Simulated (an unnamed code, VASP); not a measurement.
## One calculation of Ru, two programs

The input INCAR:

```
PREC = Accurate
ENCUT = 500
EDIFF = 1E-6
ISMEAR = 0
SIGMA = 0.15
LREAL = False
LASPH = True
NELM = 120
ALGO = Normal
ISIF = 2
LWAVE = False
LCHARG = False
GGA = PE
NBANDS = 21
GGA_COMPAT = False
```

KPOINTS

```
regular mesh
0
Gamma
  24 24 12
```

Contents of POSCAR:

```
Ru
1.0
    2.7057993342      0.0000000000      0.0000000000
   -1.3528996671      2.3432909610      0.0000000000
    0.0000000000      0.0000000000      4.2819000000
Ru
2
Direct
    0.3419093872      0.7946917412      0.2500000000
    0.6666666667      0.3333333333      0.7500000000
```

Input for the unnamed code:

```yaml
crystal:
  lattice:
    - [2.7057993342, 0.0, 0.0]
    - [-1.3528996671, 2.343290961, 0.0]
    - [0.0, 0.0, 4.2819]
  atoms:
    - { symbol: Ru, position: [0.3419093872, 0.7946917412, 0.25] }
    - { symbol: Ru, position: [0.6666666667, 0.3333333333, 0.75] }
basis:
  ecutwfc: 420
kpoints:
  mp_grid: { grid: [24, 24, 12] }
hamiltonian:
  xc: pbe
scf:
  occupations: { method: gaussian, width: 0.15 }
output:
  forces: true
  stress: true
  eigenvalues: true
```

Alike in both runs: task single point; functional PBE; k mesh 24 × 24 × 12; occupations gaussian, width 0.15 eV; no spin polarisation.

```csv
,VASP,unnamed code
version,VASP 6.6.1,unnamed code
potentials or method,"VASP PAW PBE potentials, release 64 (Ru_pv)","scalar-relativistic, plane waves, PAW"
plane-wave cutoff (eV),500,420
valence electrons in the cell,28,32
```

The unnamed code gave:

| Quantity | Value |
| --- | --- |
| gap on the k mesh at the Fermi level (eV) | none |
| pressure (GPa) | 9.8 |
| traceless stress, the component that is largest in VASP (GPa) | -8.21 |
| rms of the force components (eV/Å) | 1.245 |

Question: Estimate VASP's values.

Answer: gap on the k mesh at the Fermi level (eV): none; pressure (GPa): 9.8; traceless stress, the component that is largest in VASP (GPa): -8.28; rms of the force components (eV/Å): 1.247.

Atom by atom the forces differ by 0.005 eV/Å (rms over components). A gap of «none» marks a metal or a gap that the smearing closes. VASP's potentials hold 28 valence electrons a cell and the unnamed code's 32, so a difference there can come from the potentials and not from the codes.

Time and hardware:

- unnamed code: 52 s of wall time on 1 thread of an Intel Xeon Platinum 8259CL (Skylake/Cascade Lake), started by `dft run input.yaml --threads 1 --pin off --max-ram 2560MiB --backend cpu --events-out ev --progress --plain --runs-dir out`.

Each time is that of a single run on a shared host, so it is rough. A time includes anything else that the run computed. The unnamed code was a development build. These times show the scale of the cost.
